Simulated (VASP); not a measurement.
Here is a VASP 6.6.1 calculation.

INCAR

```
SYSTEM = KLa
PREC = Accurate
ENCUT = 520
EDIFF = 1E-8
ISMEAR = -1
SIGMA = 0.05
LREAL = .FALSE.
LASPH = .TRUE.
NELM = 80
ALGO = Normal
ISIF = 2
LWAVE = .FALSE.
LCHARG = .FALSE.
GGA = PE
LEFG = .TRUE.
NBANDS = 17
```

The input KPOINTS:

```
regular mesh
0
G
  11 11 11
  0 0 0
```

POSCAR

```
KLa
1.0
    1.8744391654     -1.0822079568      7.3540741772
    0.0000000000      2.1644159135      7.3540741772
   -1.8744391654     -1.0822079568      7.3540741772
K La
1 1
Direct
    0.0000000000      0.0000000000      0.0000000000
    0.5000000000      0.5000000000      0.5000000000
```

Potentials or basis: VASP PAW PBE potentials, release 64 (K_sv, La).

Command:

```console
$ cat potpaw_PBE.64/K_sv/POTCAR potpaw_PBE.64/La/POTCAR > POTCAR
$ mpirun -np 1 vasp_std > vasp.out
```

Problem. Predict the pressure.

Solution. 0.4 GPa.

Problem. Estimate the band gap on the k mesh.

Solution. Zero (bands 10 and 11 overlap by 0.55 eV).

Electric field gradients, principal values (V/Å²):
| atom | least | middle | greatest (by size) |
| --- | --- | --- | --- |
| 1 K | 12.537 | 12.537 | -25.074 |
| 2 La | 30.432 | 30.432 | -60.864 |

Caveat: without QUAD_EFG the Cq values of the log hold for a quadrupole moment of 1 mb, not for the nuclei; spin-orbit coupling is left out, which moves the levels of the heavy elements.

Cost: the VASP run behind this (2 atoms in its input) needed 13 min on one MPI rank of AMD EPYC 9R45 (Zen 5). The host was shared with other jobs.
